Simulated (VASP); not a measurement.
# BN (P6_3/mmc) in VASP: elastic constants with PBE

Aim: the elastic constants of BN with PBE.

Everything below comes from runs of VASP 6.6.1. Logs are shortened: lines on timing, memory, paths and dates and some standing lists are left out, and cuts for length are marked.

## 1. The cell of the first run

Symmetry: P6_3/mmc, No. 194, hexagonal system. Conventional cell: a = 2.512 Å, b = 2.512 Å, c = 8.370 Å, α = 90.00°, β = 90.00°, γ = 120.00°. Within 1.9 Å of B (site symmetry -6m2) lie 3 N at 1.45 Å. Within 1.9 Å of N (site symmetry -6m2) lie 3 B at 1.45 Å.

## 2. Elastic constants, PBE

INCAR

```
SYSTEM = BN
  PREC = Accurate
  ENCUT = 600
  EDIFF = 1E-8
  ISMEAR = 0
  SIGMA = 0.01
  LREAL = .False.
  LASPH = .True.
  NELM = 100
  ALGO = Normal
  ISIF = 3
  LWAVE = .False.
  LCHARG = .True.
  GGA = PE
  NBANDS = 16
  IBRION = 6
  NFREE = 2
  POTIM = 0.015
  NSW = 1
```

KPOINTS

```
regular mesh
0
Gamma
  12 12 4
  0 0 0
```

POSCAR

```
BN
1.0
    2.5121697361      0.0000000000      0.0000000000
   -1.2560848680      2.1756028101      0.0000000000
    0.0000000000      0.0000000000      8.3703510891
B N
2 2
Direct
    0.3333333333      0.6666666667      0.2500000000
    0.6666666667      0.3333333333      0.7500000000
    0.3333333333      0.6666666667      0.7500000000
    0.6666666667      0.3333333333      0.2500000000
```

Potentials or basis: VASP PAW PBE potentials, release 64 (B, N).

Command:

```console
$ cat potpaw_PBE.64/B/POTCAR potpaw_PBE.64/N/POTCAR > POTCAR
$ mpirun -np 1 vasp_std > vasp.out
```

OUTCAR:

```text
SYSTEM = BN
   PREC = Accurate
   ENCUT = 600
   EDIFF = 1E-8
   ISMEAR = 0
   LREAL = .False.
   LASPH = .True.
   NELM = 100
   ISIF = 3
   GGA = PE
   IBRION = 6
   NFREE = 2
   POTIM = 0.015
   NSW = 1

 ion  position               nearest neighbor table
   1  0.333  0.667  0.250-   4 1.45   4 1.45   4 1.45
   2  0.667  0.333  0.750-   3 1.45   3 1.45   3 1.45
   3  0.333  0.667  0.750-   2 1.45   2 1.45   2 1.45
   4  0.667  0.333  0.250-   1 1.45   1 1.45   1 1.45

  LATTYP: Found a hexagonal cell.
 ALAT       =     2.5121697361
 C/A-ratio  =     3.3319209959

  Lattice vectors:

 A1 = (   2.5121697361,   0.0000000000,   0.0000000000)
 A2 = (  -1.2560848680,   2.1756028101,   0.0000000000)
 A3 = (   0.0000000000,   0.0000000000,   8.3703510891)

Analysis of symmetry for initial positions (statically):
=====================================================================
 Subroutine PRICEL returns:
 Original cell was already a primitive cell.

 Routine SETGRP: Setting up the symmetry group for a
 hexagonal supercell.

 Subroutine GETGRP returns: Found 24 space group operations
 (whereof 12 operations were pure point group operations)
 out of a pool of 24 trial point group operations.

The static configuration has the point symmetry D_3d.
 The point group associated with its full space group is D_6h.

Analysis of symmetry for dynamics (positions and initial velocities):
=====================================================================
 Subroutine PRICEL returns:
 Original cell was already a primitive cell.

 Routine SETGRP: Setting up the symmetry group for a
 hexagonal supercell.

 Subroutine GETGRP returns: Found 24 space group operations
 (whereof 12 operations were pure point group operations)
 out of a pool of 24 trial point group operations.

The dynamic configuration has the point symmetry D_3d.
 The point group associated with its full space group is D_6h.

 Subroutine INISYM returns: Found 24 space group operations
 (whereof 12 operations are pure point group operations),
 and found     1 'primitive' translations

----------------------------------------------------------------------------------------

                                     Primitive cell

  volume of cell :      45.7480

  direct lattice vectors                    reciprocal lattice vectors
     2.512169736  0.000000000  0.000000000     0.398062275  0.229821362  0.000000000
    -1.256084868  2.175602810  0.000000000     0.000000000  0.459642723  0.000000000
     0.000000000  0.000000000  8.370351089     0.000000000  0.000000000  0.119469302

  length of vectors
     2.512169736  2.512169736  8.370351089     0.459642723  0.459642723  0.119469302

  position of ions in fractional coordinates (direct lattice)
     0.333333333  0.666666667  0.250000000
     0.666666667  0.333333333  0.750000000
     0.333333333  0.666666667  0.750000000
     0.666666667  0.333333333  0.250000000

  ion indices of the primitive-cell ions
   primitive index   ion index
                 1           1
                 2           2
                 3           3
                 4           4

[... 113 lines left out ...]
 number of electron      15.9999999 magnetization

 Free energy of the ion-electron system (eV)
  ---------------------------------------------------
  ext. energy  EPLUGINS =         0.00000000
  ---------------------------------------------------
  free energy    TOTEN  =       -35.21380501 eV

  energy without entropy =      -35.21380501  energy(sigma->0) =      -35.21380501

------------------------ aborting loop because EDIFF is reached ----------------------------------------

  FORCE on cell =-STRESS in cart. coord.  units (eV):
  Direction    XX          YY          ZZ          XY          YZ          ZX
  --------------------------------------------------------------------------------------
  -------------------------------------------------------------------------------------
  Total       -0.0098236     -0.0098236     -0.0508915     -0.0000000      0.0000000      0.0000000
  in kB       -0.3440404     -0.3440404     -1.7823129     -0.0000000      0.0000000      0.0000000
  external PRESSURE =      -0.8234646 kB  Pullay stress =       0.0000000 kB
[... 95 lines left out ...]
  FREE ENERGIE OF THE ION-ELECTRON SYSTEM (eV)
  ---------------------------------------------------
  free  energy   TOTEN  =       -35.1902174374 eV

  energy  without entropy=      -35.1902174374  energy(sigma->0) =      -35.19021744

[... ionic steps 4 to 18 ...]

--------------------------------------- Ionic step       19  -------------------------------------------

 number of electron      15.9999999 magnetization

------------------------ aborting loop because EDIFF is reached ----------------------------------------
[... 71 lines left out ...]
--------------------------------------- Ionic step       21  -------------------------------------------

 number of electron      15.9999999 magnetization

 Free energy of the ion-electron system (eV)
  ---------------------------------------------------
  ext. energy  EPLUGINS =         0.00000000
  ---------------------------------------------------
  free energy    TOTEN  =       -35.21223382 eV

  energy without entropy =      -35.21223382  energy(sigma->0) =      -35.21223382

 E-fermi :   0.6530     XC(G=0):  -8.5605

 val. band max:        0.5818372785   @ k =   0.3333   0.3333   0.5000
 cond. band min:       4.9712582604   @ k =   0.0000   0.0000   0.0000
 fundamental gap:      4.3894209818
 Fermi energy:         0.6529581350

 k-point     1 :       0.0000    0.0000    0.0000
  band No.  band energies     occupation
      1     -17.0486      2.00000
      2     -17.0091      2.00000
      3      -4.9026      2.00000
      4      -4.3118      2.00000
      5      -0.7676      2.00000
      6      -0.7676      2.00000
[... 433 lines left out ...]
      3      -6.2739      2.00000
      4      -6.2695      2.00000
      5      -2.9902      2.00000
      6      -2.9863      2.00000
[... 8 lines left out ...]
     15      15.7849      0.00000
     16      18.0135      0.00000

 [... further k-points ...]
[... 5 lines left out ...]
  --------------------------------------------------------------------------------------
  -------------------------------------------------------------------------------------
  Total       -0.0103459     -0.0103459     -0.0537392     -0.0000000      0.0000000      0.0000000
  in kB       -0.3623312     -0.3623312     -1.8820444     -0.0000000      0.0000000      0.0000000
  external PRESSURE =      -0.8689023 kB  Pullay stress =       0.0000000 kB
[... 19 lines left out ...]
  FREE ENERGIE OF THE ION-ELECTRON SYSTEM (eV)
  ---------------------------------------------------
  free  energy   TOTEN  =       -35.2122338216 eV

  energy  without entropy=      -35.2122338216  energy(sigma->0) =      -35.21223382

 INTERNAL STRAIN TENSORS FROM STRAINED CELLS
 ============================================

 INTERNAL STRAIN TENSOR FOR ION    1 for displacements in x,y,z  (eV/Angst):
          X           Y           Z          XY          YZ          ZX
  --------------------------------------------------------------------------------
  x    -0.00000     0.00000    -0.00000   -11.80979     0.00000     0.00000
  y   -11.85068    11.89807     0.00000    -0.00002     0.00000     0.00010
  z     0.00000     0.00000     0.00000    -0.00000     0.00130    -0.00000

 INTERNAL STRAIN TENSORS FROM DISPLACED ATOMS
 ============================================

 INTERNAL STRAIN TENSOR FOR ION    1 for displacements in x,y,z  (eV/Angst):
          X           Y           Z          XY          YZ          ZX
  --------------------------------------------------------------------------------
  x    -0.00000     0.00000    -0.00000   -11.82431     0.00000     0.00000
  y   -11.82431    11.82431    -0.00000     0.00000     0.00000     0.00000
  z     0.00000     0.00000     0.00000     0.00000    -0.00000     0.00000

 INTERNAL STRAIN TENSOR FOR ION    4 for displacements in x,y,z  (eV/Angst):
          X           Y           Z          XY          YZ          ZX
  --------------------------------------------------------------------------------
  x     0.00000    -0.00000     0.00000    11.83242     0.00000     0.00000
  y    11.83242   -11.83242     0.00000    -0.00000     0.00000     0.00000
  z     0.00000    -0.00000     0.00000     0.00000     0.00000     0.00000

 Eigenvectors and eigenvalues of the dynamical matrix
 ----------------------------------------------------

   1 f  =   40.205816 THz   252.620590 2PiTHz 1341.121649 cm-1   166.277818 meV
             X         Y         Z           dx          dy          dz
     -0.000000  1.450402  2.092588    -0.301788   -0.437115    0.000000
      1.256085  0.725201  6.277763    -0.301788   -0.437115   -0.000000
     -0.000000  1.450402  6.277763     0.265185    0.384099    0.000000
      1.256085  0.725201  2.092588     0.265185    0.384099    0.000000
[... 71 lines left out ...]
  12 f/i=    0.001683 THz     0.010575 2PiTHz    0.056140 cm-1     0.006961 meV
             X         Y         Z           dx          dy          dz
     -0.000000  1.450402  2.092588    -0.000000   -0.000000    0.466714
      1.256085  0.725201  6.277763    -0.000000   -0.000000    0.466714
     -0.000000  1.450402  6.277763    -0.000000   -0.000000    0.531204
      1.256085  0.725201  2.092588    -0.000000   -0.000000    0.531204

--------------------------------------------------------------------------------------------------------

 ELASTIC MODULI CONTR FROM IONIC RELAXATION (kBar)
 Direction    XX          YY          ZZ          XY          YZ          ZX
 --------------------------------------------------------------------------------
 XX        -243.2372    243.2372     -0.0000     -0.0000     -0.0000      0.0000
 YY         243.2372   -243.2372      0.0000     -0.0000      0.0000     -0.0000
 ZZ          -0.0000      0.0000     -0.0000      0.0000      0.0000     -0.0000
 XY          -0.0000     -0.0000      0.0000   -243.2372      0.0000     -0.0000
 YZ          -0.0000      0.0000      0.0000      0.0000     -0.0000      0.0000
 ZX           0.0000     -0.0000     -0.0000     -0.0000      0.0000     -0.0000
 --------------------------------------------------------------------------------

 TOTAL ELASTIC MODULI (kBar)
 Direction    XX          YY          ZZ          XY          YZ          ZX
 --------------------------------------------------------------------------------
 XX        6916.8348   1544.4781     -2.6681      0.0000     -0.0000      0.0000
 YY        1544.4781   6916.8348     -2.6681      0.0000     -0.0000      0.0000
 ZZ          -2.6681     -2.6681     11.4051     -0.0000     -0.0000     -0.0000
 XY           0.0000      0.0000     -0.0000   2686.1783     -0.0000     -0.0000
 YZ          -0.0000     -0.0000     -0.0000     -0.0000      1.7766      0.0000
 ZX           0.0000     -0.0000     -0.0000      0.0000      0.0000      1.7781
 --------------------------------------------------------------------------------
```

Run time: 25 min. Hardware: 1 thread of Intel Xeon Platinum 8259CL at 2.50GHz (Skylake/Cascade Lake), shared host; peak memory 0.42 GiB.

What came out:

```
Voigt bulk modulus                                      : 188 GPa
Highest phonon frequency at Γ, LO-TO splitting left out : 1341 cm⁻¹
```

Phonon frequencies in cm⁻¹ (negative: imaginary):
```tsv
q point	frequencies
(0.000, 0.000, 0.000)	0 0 0 12 12 27 776 802 1341 1341 1341 1341
```

Elastic tensor in Voigt notation (GPa, in the Cartesian axes of the cell as first typed):
```
692 154   0   0   0   0
154 692   0   0   0   0
  0   0   1   0   0   0
  0   0   0   0   0   0
  0   0   0   0   0   0
  0   0   0   0   0 269
```

Clamped-ion elastic tensor (GPa):
```
716 130   0   0   0   0
130 716   0   0   0   0
  0   0   1   0   0   0
  0   0   0   0   0   0
  0   0   0   0   0   0
  0   0   0   0   0 293
```

On the elastic constants: the cell is under a tension of 0.08 GPa (a pressure of −0.08 GPa), the mean of the first three numbers on the first "in kB" line of OUTCAR. By the convention of its IBRION = 6 tables, VASP leaves the pressure out of the nine constants of the upper-left block (C11, C12, …, C33). The slopes of stress against strain, which give the moduli and decide stability, include it. So 0.08 GPa was taken from those nine, and the others, such as C44, are unchanged. The table in the OUTCAR excerpt is as VASP printed it.

Caveat: this functional lacks dispersion, which binds the layers, so the pressure and a relaxed spacing across them are unreliable.
